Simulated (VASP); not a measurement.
A run of VASP 6.6.1 is set up as follows.

The input INCAR:

```
ALGO     = Normal         # electronic algorithm
DIPOL    = 0.5 0.5 0.333
EDIFF    = 1E-6           # SCF threshold, eV
ENCUT    = 420            # plane-wave cutoff, eV
GGA      = PE             # functional
GGA_COMPAT= False        
IDIPOL   = 3            
ISIF     = 2              # what is computed and relaxed
ISMEAR   = 0              # smearing method
IVDW     = 13             # dispersion correction
LASPH    = True           # aspherical terms in the spheres
LCHARG   = True           # write CHGCAR
LDIPOL   = True         
LELF     = True           # ELF
LREAL    = False          # projectors in reciprocal space
LVACPOTAV= True         
LVHAR    = True         
LWAVE    = False          # write WAVECAR
NBANDS   = 11             # bands
NELM     = 120            # most SCF steps
NELMDL   = -8           
PREC     = Accurate       # precision mode
SIGMA    = 0.01           # smearing width, eV
```

KPOINTS

```
k-points
0
Gamma
  6 6 1
```

File POSCAR:

```
BP
1.0
    3.2037568272      0.0000000000      0.0000000000
   -1.6018784136      2.7745347999      0.0000000000
    0.0000000000      0.0000000000     24.6000000000
B P
1 1
Direct
    0.3333333333      0.6666666667      0.3333333333
    0.6666666667      0.3333333333      0.3333333333
```

Potentials or basis: VASP PAW PBE potentials, release 64 (B, P).

Launch:

```console
$ cat potpaw_PBE.64/B/POTCAR potpaw_PBE.64/P/POTCAR > POTCAR
$ mpirun -np 1 vasp_std > vasp.out
```

Question: What does it give for the dispersion energy per atom?

Answer: -0.152 eV.

Question: Predict the band gap on the k mesh.

Answer: 0.88 eV.

The PBE+D4 single point behind this (2 atoms in its input) needed 17 s of wall time on one MPI rank of Intel Xeon (Emerald Rapids). The host was shared with other jobs.
